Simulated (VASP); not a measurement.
Set up this calculation in VASP 6.6.1, as the native input.

| Quantity | Value |
| --- | --- |
| Task | single point |
| Functional | PBE |
| Potentials or basis | VASP PAW PBE potentials, release 64 (Sb) |
| Cutoff | 500 eV |
| k mesh | 2 × 2 × 6 |
| Occupations | gaussian, width 0.1 eV |
| Spin | no spin polarisation |
| Dipole correction | no |
| Further INCAR settings | ALGO = Normal; EDIFF = 1e-06; NBANDS = 36 |

The structure of Sb lies in POSCAR:

```
Sb
1.0
   10.2615381087      0.0000000000      0.0000000000
    0.0000000000     10.2615381087      0.0000000000
    0.0000000000      0.0000000000      3.0596172260
Sb
10
Direct
    0.1958298125      0.9235847042      0.0000000000
    0.0764152958      0.1958298125      0.0000000000
    0.4235847042      0.6958298125      0.0000000000
    0.9235847042      0.8041701875      0.0000000000
    0.5764152958      0.3041701875      0.0000000000
    0.3041701875      0.4235847042      0.0000000000
    0.6958298125      0.5764152958      0.0000000000
    0.8041701875      0.0764152958      0.0000000000
    0.0000000000      0.5000000000      0.0000000000
    0.5000000000      0.0000000000      0.0000000000
```

The cell was built from a structure type or drawn by symmetry, and may not be a known phase.

One way to write it, as run:

INCAR

```
PREC = Accurate
ENCUT = 500
EDIFF = 1E-6
ISMEAR = 0
SIGMA = 0.1
LREAL = False
LASPH = True
NELM = 120
ALGO = Normal
ISIF = 2
LWAVE = False
LCHARG = False
GGA = PE
NBANDS = 36
GGA_COMPAT = False
```

KPOINTS

```
Automatic mesh
0
Gamma
  2 2 6
```

Potentials or basis: VASP PAW PBE potentials, release 64 (Sb).

Command:

```bash
$ cat potpaw_PBE.64/Sb/POTCAR > POTCAR
$ mpirun -np 1 vasp_std > vasp.out
```

Results of the run:

| Property | Result |
| --- | --- |
| Pressure | 0.1 GPa |
| Largest force | 0.018 eV/Å |
| Band gap on the k mesh | zero (bands 25 and 26 overlap by 3.47 eV) |

Caveat: spin-orbit coupling is left out, which moves the levels of the heavy elements.

Wall time 3.6 min on 1 thread of Intel Xeon 8259CL (shared host), peak memory 0.43 GiB.
